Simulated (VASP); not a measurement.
# SiC in VASP: single point with r2SCAN+rVV10

Aim: the single point of SiC with r2SCAN+rVV10.

Program: VASP 6.6.1. These are calculated values, not measurements. Logs are shortened: lines on timing, memory, paths and dates and some standing lists are left out, and cuts for length are marked.

## Step 1: The cell of the first run

The cell holds a slab with vacuum, 2 atoms: a = 3.128 Å, b = 3.128 Å, c = 18.200 Å, α = 90.00°, β = 90.00°, γ = 120.00°.

## Step 2: Single point, r2SCAN+rVV10

File POSCAR:

```
SiC
1.0
    3.1280407612      0.0000000000      0.0000000000
   -1.5640203806      2.7089627633      0.0000000000
    0.0000000000      0.0000000000     18.2000000000
Si C
1 1
Direct
    0.6666666667      0.3333333333      0.5884770361
    0.0000000000      0.0000000000      0.5892824367
```

File INCAR.step1:

```
SYSTEM = SiC
PREC     = Accurate       ! precision mode
ENCUT    = 580            ! plane-wave cutoff, eV
ISMEAR   = 0              ! smearing method
SIGMA    = 0.04           ! smearing width, eV
LREAL    = .False.        ! projectors in reciprocal space
LASPH    = .True.         ! aspherical terms in the spheres
NELM     = 120            ! most SCF steps
LDIPOL   = .True.       
IDIPOL   = 3            
DIPOL    = 0.5 0.5 0.589
NBANDS   = 11             ! bands
GGA      = PE             ! functional
ALGO     = Normal         ! electronic algorithm
EDIFF    = 1E-5           ! SCF threshold, eV
LWAVE    = .True.         ! write WAVECAR
LCHARG   = .False.        ! write CHGCAR
GGA_COMPAT= .False.      
NELMDL   = -8
```

File INCAR.step2:

```
SYSTEM = SiC
PREC     = Accurate       ! precision mode
ENCUT    = 580            ! plane-wave cutoff, eV
EDIFF    = 1E-6           ! SCF threshold, eV
ISMEAR   = 0              ! smearing method
SIGMA    = 0.04           ! smearing width, eV
LREAL    = .False.        ! projectors in reciprocal space
LASPH    = .True.         ! aspherical terms in the spheres
NELM     = 120            ! most SCF steps
ALGO     = Normal         ! electronic algorithm
ISIF     = 2              ! what is computed and relaxed
LWAVE    = .False.        ! write WAVECAR
LCHARG   = .False.        ! write CHGCAR
LDIPOL   = .True.       
IDIPOL   = 3            
DIPOL    = 0.5 0.5 0.589
METAGGA  = R2SCAN         ! meta-GGA
LMIXTAU  = .True.       
LUSE_VDW = .True.       
IVDW_NL  = 2            
BPARAM   = 11.95        
CPARAM   = 0.0093       
NBANDS   = 11             ! bands
ISTART   = 1            
GGA_COMPAT= .False.
```

File KPOINTS:

```
Automatic mesh
0
Gamma
  12 12 1
  0 0 0
```

Potentials or basis: VASP PAW PBE potentials, release 64 (Si, C).

Command:

```
$ cat potpaw_PBE.64/Si/POTCAR potpaw_PBE.64/C/POTCAR > POTCAR
$ cp INCAR.step1 INCAR
$ mpirun -np 1 vasp_std > vasp.out
$ cp INCAR.step2 INCAR
$ mpirun -np 1 vasp_std > vasp.out
```

OUTCAR:

```text
SYSTEM = SiC
   PREC = Accurate
   ENCUT = 580
   EDIFF = 1E-6
   ISMEAR = 0
   LREAL = .False.
   LASPH = .True.
   NELM = 120
   ISIF = 2
   METAGGA = R2SCAN
   IVDW_NL = 2
   BPARAM = 11.95
   ISTART = 1

 ion  position               nearest neighbor table
   1  0.667  0.333  0.588-   2 1.81   2 1.81   2 1.81
   2  0.000  0.000  0.589-   1 1.81   1 1.81   1 1.81

  LATTYP: Found a hexagonal cell.
 ALAT       =     3.1280407612
 C/A-ratio  =     5.8183385031

  Lattice vectors:

 A1 = (   3.1280407612,   0.0000000000,   0.0000000000)
 A2 = (  -1.5640203806,   2.7089627633,   0.0000000000)
 A3 = (   0.0000000000,   0.0000000000,  18.2000000000)

Analysis of symmetry for initial positions (statically):
=====================================================================
 Subroutine PRICEL returns:
 Original cell was already a primitive cell.

 Routine SETGRP: Setting up the symmetry group for a
 hexagonal supercell.

 Subroutine GETGRP returns: Found  6 space group operations
 (whereof  6 operations were pure point group operations)
 out of a pool of 24 trial point group operations.

The static configuration has the point symmetry C_3v.

Analysis of symmetry for dynamics (positions and initial velocities):
=====================================================================
 Subroutine PRICEL returns:
 Original cell was already a primitive cell.

 Routine SETGRP: Setting up the symmetry group for a
 hexagonal supercell.

 Subroutine GETGRP returns: Found  6 space group operations
 (whereof  6 operations were pure point group operations)
 out of a pool of 24 trial point group operations.

The dynamic configuration has the point symmetry C_3v.

 Subroutine INISYM returns: Found  6 space group operations
 (whereof  6 operations are pure point group operations),
 and found     1 'primitive' translations

----------------------------------------------------------------------------------------

                                     Primitive cell

  volume of cell :     154.2222

  direct lattice vectors                    reciprocal lattice vectors
     3.128040761  0.000000000  0.000000000     0.319688929  0.184572489  0.000000000
    -1.564020381  2.708962763  0.000000000     0.000000000  0.369144978  0.000000000
     0.000000000  0.000000000 18.200000000     0.000000000  0.000000000  0.054945055

  length of vectors
     3.128040761  3.128040761 18.200000000     0.369144978  0.369144978  0.054945055

  position of ions in fractional coordinates (direct lattice)
     0.666666667  0.333333333  0.588477036
     0.000000000  0.000000000  0.589282437

  ion indices of the primitive-cell ions
   primitive index   ion index
                 1           1
                 2           2

----------------------------------------------------------------------------------------

 KPOINTS: Automatic mesh

Automatic generation of k-mesh.
 Grid dimensions read from file:
 generate k-points for:   12   12    1

 Generating k-lattice:

  Cartesian coordinates                     Fractional coordinates (reciprocal lattice)
     0.026640744  0.015381041  0.000000000     0.083333333  0.000000000  0.000000000
     0.000000000  0.030762082  0.000000000     0.000000000  0.083333333  0.000000000
     0.000000000  0.000000000  0.054945055     0.000000000  0.000000000  1.000000000

  Length of vectors
     0.030762082  0.030762082  0.054945055

  Shift w.r.t. Gamma in fractional coordinates (k-lattice)
     0.000000000  0.000000000  0.000000000

 Subroutine IBZKPT returns following result:
 ===========================================

 Found     19 irreducible k-points:

 Following reciprocal coordinates:
            Coordinates               Weight
  0.000000  0.000000  0.000000      1.000000
  0.083333  0.000000  0.000000      6.000000
  0.166667  0.000000  0.000000      6.000000
  0.250000  0.000000  0.000000      6.000000
  0.333333  0.000000  0.000000      6.000000
  0.416667  0.000000  0.000000      6.000000
[... 11 lines left out ...]
  0.333333  0.250000  0.000000     12.000000
  0.333333  0.333333  0.000000      2.000000
   k-points           NKPTS =     19   k-points in BZ     NKDIM =     19   number of bands    NBANDS=     11
   number of dos      NEDOS =    301   number of ions     NIONS =      2
   total plane-waves  NPLWV = 112896
   dimension x,y,z NGX =    28 NGY =   28 NGZ =  144
   dimension x,y,z NGXF=    56 NGYF=   56 NGZF=  288
   ions per type =               1   1
   NGX,Y,Z   is equivalent  to a cutoff of  14.88, 14.88, 13.15 a.u.
   NGXF,Y,Z  is equivalent  to a cutoff of  29.76, 29.76, 26.31 a.u.
 SYSTEM =  SiC
   PREC   = accura    normal or accurate (medium, high low for compatibility)
   ISTART =      1    job   : 0-new  1-cont  2-samecut
   ICHARG =      0    charge: 1-file 2-atom 10-const
   ISPIN  =      1    spin polarized calculation?
   LNONCOLLINEAR =      F non collinear calculations
   LSORBIT =      F    spin-orbit coupling
   LASPH  =      T    aspherical Exc in radial PAW
   ENCUT  =  580.0 eV  42.63 Ry    6.53 a.u.   6.14  6.14 35.74*2*pi/ulx,y,z
   NELM   =    120;   NELMIN=  2; NELMDL=  0     # of ELM steps
   EDIFF  = 0.1E-05   stopping-criterion for ELM
   LREAL  =      F    real-space projection
   EDIFFG = 0.1E-04   stopping-criterion for IOM
   NSW    =      0    number of steps for IOM
   IBRION =     -1    ionic relax: 0-MD 1-quasi-New 2-CG
   NFREE  =      0    steps in history (QN), initial steepest desc. (CG)
   ISIF   =      2    stress and relaxation
   ISYM   =      2    0-nonsym 1-usesym 2-fastsym
   POTIM  = 0.5000    time-step for ionic-motion
   TEBEG  =    0.0;   TEEND  =   0.0 temperature during run
   PSTRESS=    0.0 pullay stress
   NELECT =       8.0000    total number of electrons
   NUPDOWN=      -1.0000    fix difference up-down
   EMIN   =  10.00;   EMAX   =-10.00  energy-range for DOS
   EFERMI =   0.00;   METHOD = LEGACY
   ISMEAR =     0;   SIGMA  =   0.04  broadening in eV -4-tet -1-fermi 0-gaus
   EFERMI_NEDOS =   21; number of points for ismear=-14 and -15
   IALGO  =     38    algorithm
   IMIX   =      4    mixing-type and parameters
     AMIX     =   0.40;   BMIX     =  1.00
     AMIX_MAG =   1.60;   BMIX_MAG =  1.00
  volume/ion in A,a.u.               =      77.11       520.37
  Fermi-wavevector in a.u.,A,eV,Ry     =   0.610552  1.153776  5.071892  0.372774
  Thomas-Fermi vector in A             =   1.666154
   LORBIT       =      0    0 simple, 1 ext, 2 COOP (PROOUT), +10 PAW based schemes
   METAGGA = R2SCAN    functional components
   LHFCALC =     F    Hartree Fock is set to
   AEXX    =    0.0000 exact exchange contribution
   IVDW_NL    =     2    kernel type
   BPARAM     =11.9500
   IVDW    =     0    specifies the selected vdW correction
   LEPSILON=     F    determine dielectric tensor
   LRPA    =     F    only Hartree local field effects (RPA)
 non-spin polarized calculation
 Gauss-broadening in eV      SIGMA  =   0.04
  energy-cutoff  :      580.00
  volume of cell :      154.22
 maximum number of plane-waves:      4932
 NGX is ok and might be reduce to    28
   NGX = 13   NGY = 13   NGZ = 71

 number of electron       8.0000000 magnetization

 dipolmoment           0.000000      0.000000      0.003419 electrons x Angstroem

 Free energy of the ion-electron system (eV)
  ---------------------------------------------------
  ext. energy  EPLUGINS =         0.00000000
  ---------------------------------------------------
  free energy    TOTEN  =       -17.89061976 eV

  energy without entropy =      -17.89061976  energy(sigma->0) =      -17.89061976

 E-fermi :  -3.1605     XC(G=0):  -2.3968

 val. band max:       -3.4068583458   @ k =   0.3333   0.3333   0.0000
 cond. band min:      -0.6821345669   @ k =   0.3333   0.3333   0.0000
 fundamental gap:      2.7247237789
 Fermi energy:        -3.1605355448

 k-point     1 :       0.0000    0.0000    0.0000
  band No.  band energies     occupation
      1     -17.7243      2.00000
      2      -7.2788      2.00000
      3      -4.8441      2.00000
      4      -4.8441      2.00000
      5      -0.0628      0.00000
      6       1.7986      0.00000
      7       1.8305      0.00000
      8       2.8585      0.00000
      9       3.2798      0.00000
     10       4.4370      0.00000
     11       4.4370      0.00000

 k-point     2 :       0.0833    0.0000    0.0000
  band No.  band energies     occupation
      1     -17.6083      2.00000
      2      -7.1551      2.00000
      3      -5.3670      2.00000
      4      -4.9831      2.00000
      5       0.1430      0.00000
      6       1.9319      0.00000
      7       1.9720      0.00000
      8       3.0330      0.00000
      9       3.3923      0.00000
     10       4.1658      0.00000
     11       4.8110      0.00000

 k-point     3 :       0.1667    0.0000    0.0000
  band No.  band energies     occupation
      1     -17.2649      2.00000
      2      -6.7882      2.00000
      3      -6.6140      2.00000
      4      -5.3280      2.00000
      5       0.5990      0.00000
      6       2.2878      0.00000
      7       2.3813      0.00000
      8       3.0654      0.00000
      9       3.6377      0.00000
     10       4.0742      0.00000
     11       4.9397      0.00000
[... 197 lines left out ...]
 k-point    18 :       0.3333    0.2500    0.0000
  band No.  band energies     occupation
      1     -14.4564      2.00000
      2     -10.9189      2.00000
      3      -8.7140      2.00000
      4      -3.6799      2.00000
      5      -0.4944      0.00000
      6       3.7071      0.00000
      7       4.3276      0.00000
      8       5.4096      0.00000
      9       6.9535      0.00000
     10       7.2638      0.00000
     11       7.4200      0.00000

 k-point    19 :       0.3333    0.3333    0.0000
  band No.  band energies     occupation
      1     -14.2432      2.00000
      2     -10.9101      2.00000
      3      -9.1876      2.00000
      4      -3.4069      2.00000
      5      -0.6821      0.00000
      6       3.9145      0.00000
      7       4.2217      0.00000
      8       5.8933      0.00000
      9       7.5786      0.00000
     10       8.4198      0.00000
     11       8.5059      0.00000

------------------------ aborting loop because EDIFF is reached ----------------------------------------

 vacuum level on the upper side and lower side of the slab       (xc-potential included)        -0.151        -0.139

  FORCE on cell =-STRESS in cart. coord.  units (eV):
  Direction    XX          YY          ZZ          XY          YZ          ZX
  --------------------------------------------------------------------------------------
  -------------------------------------------------------------------------------------
  Total       -2.0509679     -2.0509679     -0.0296951      0.0000000     -0.0000000      0.0000000
  in kB      -21.3070149    -21.3070149     -0.3084957      0.0000000     -0.0000000      0.0000000
  external PRESSURE =     -14.3075085 kB  Pullay stress =       0.0000000 kB

 VOLUME and BASIS-vectors are now :
 -----------------------------------------------------------------------------
  energy-cutoff  :      580.00
  volume of cell :      154.22
      direct lattice vectors                 reciprocal lattice vectors
     3.128040761  0.000000000  0.000000000     0.319688929  0.184572489  0.000000000
    -1.564020381  2.708962763  0.000000000     0.000000000  0.369144978  0.000000000
     0.000000000  0.000000000 18.200000000     0.000000000  0.000000000  0.054945055

 POSITION                                       TOTAL-FORCE (eV/Angst)
 -----------------------------------------------------------------------------------
      1.56402      0.90299     10.71028        -0.000000      0.000000      0.094051
      0.00000      0.00000     10.72494         0.000000      0.000000     -0.094051
 -----------------------------------------------------------------------------------
    total drift:                               -0.000000      0.000000      0.000091

  FREE ENERGIE OF THE ION-ELECTRON SYSTEM (eV)
  ---------------------------------------------------
  free  energy   TOTEN  =       -17.8906197596 eV

  energy  without entropy=      -17.8906197596  energy(sigma->0) =      -17.89061976

 vacuum level on the upper side and lower side of the slab         1.796         1.808
```

Run time: 6.9 min. Hardware: 1 thread of AMD EPYC 7R43 (Zen 3), shared host; peak memory 0.71 GiB.

Results:

| Item | Value |
| --- | --- |
| Free energy | -17.8906 eV |
| Largest force | 0.094 eV/Å |
| Band gap on the k mesh | 2.72 eV |

Forces on the atoms (eV/Å):
```
Si   0.000  0.000  0.094
C    0.000  0.000 -0.094
```

Caveat: the PAW data sets were made with another functional, which shifts forces and pressure a little.
